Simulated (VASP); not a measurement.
Write the native input for VASP 6.6.1 that does the following.

- Task: single point
- Functional: r2SCAN
- Potentials or basis: VASP PAW PBE potentials, release 64 (Ni, O)
- Cutoff: 660 eV
- k mesh: 7 × 7 × 7, shifted
- Occupations: fermi-dirac, width 0.0355 eV
- Spin: collinear spin, antiferromagnetic start
- Starting moments: [1.6, -1.6, 0.0, 0.0] μB
- Dipole correction: no
- Further INCAR settings: ALGO = Normal; EDIFF = 1e-06; NBANDS = 28

NiO:

```
Ni O
1.0
     4.24806    2.12403    2.12403
     2.12403    4.24806    2.12403
     2.12403    2.12403    4.24806
Ni O
2 2
Direct
  0.00000 0.00000 0.00000
  0.50000 0.50000 0.50000
  0.25000 0.25000 0.25000
  0.75000 0.75000 0.75000
```

These files were run (other wordings do the same):

POSCAR

```
NiO
1.0
    4.2480618600      2.1240309300      2.1240309300
    2.1240309300      4.2480618600      2.1240309300
    2.1240309300      2.1240309300      4.2480618600
Ni O
2 2
Direct
    0.0000000000      0.0000000000      0.0000000000
    0.5000000000      0.5000000000      0.5000000000
    0.2500000000      0.2500000000      0.2500000000
    0.7500000000      0.7500000000      0.7500000000
```

INCAR.step1

```
PREC = Accurate ; ENCUT = 660
ISMEAR = -1 ; SIGMA = 0.0355
LREAL = F ; LASPH = T
NELM = 200 ; ISPIN = 2
MAGMOM = 1.6 -1.6 0 0 ; LMAXMIX = 4
NBANDS = 28 ; GGA = PE
ALGO = Normal ; EDIFF = 1E-5
LWAVE = T ; LCHARG = F
GGA_COMPAT = F
```

INCAR.step2

```
PREC = Accurate ; ENCUT = 660
EDIFF = 1E-6 ; ISMEAR = -1
SIGMA = 0.0355 ; LREAL = F
LASPH = T ; NELM = 200
ALGO = Normal ; ISIF = 2
LWAVE = F ; LCHARG = F
ISPIN = 2 ; MAGMOM = 1.6 -1.6 0 0
LORBIT = 11 ; LMAXMIX = 4
METAGGA = R2SCAN ; LMIXTAU = T
NBANDS = 28 ; ISTART = 1
GGA_COMPAT = F
```

KPOINTS

```
Automatic mesh
0
Gamma
  7 7 7
  0.5 0.5 0.5
```

Potentials or basis: VASP PAW PBE potentials, release 64 (Ni, O).

Launch:

```sh
$ cat potpaw_PBE.64/Ni/POTCAR potpaw_PBE.64/O/POTCAR > POTCAR
$ cp INCAR.step1 INCAR
$ mpirun -np 1 vasp_std > vasp.out
$ cp INCAR.step2 INCAR
$ mpirun -np 1 vasp_std > vasp.out
```

Results of the run:

| Quantity | Value |
| --- | --- |
| Pressure | -11.9 GPa |
| Band gap on the k mesh | 2.36 eV |
| Net moment | 0.00 μB per cell |
| Site moments | Ni +1.58, -1.58; O +0.00 μB |
| Valence electrons inside the program's atomic spheres | Ni 8.86; O 5.01 |

Caveat: the cell stands under tension; the PAW data sets were made with another functional, which shifts forces and pressure a little; a shifted mesh leaves out Γ, where band edges can lie.

Run time: 42 min on 1 thread of Oxide Virtual Turin-like Processor, with other jobs on the host, peak memory 0.46 GiB.
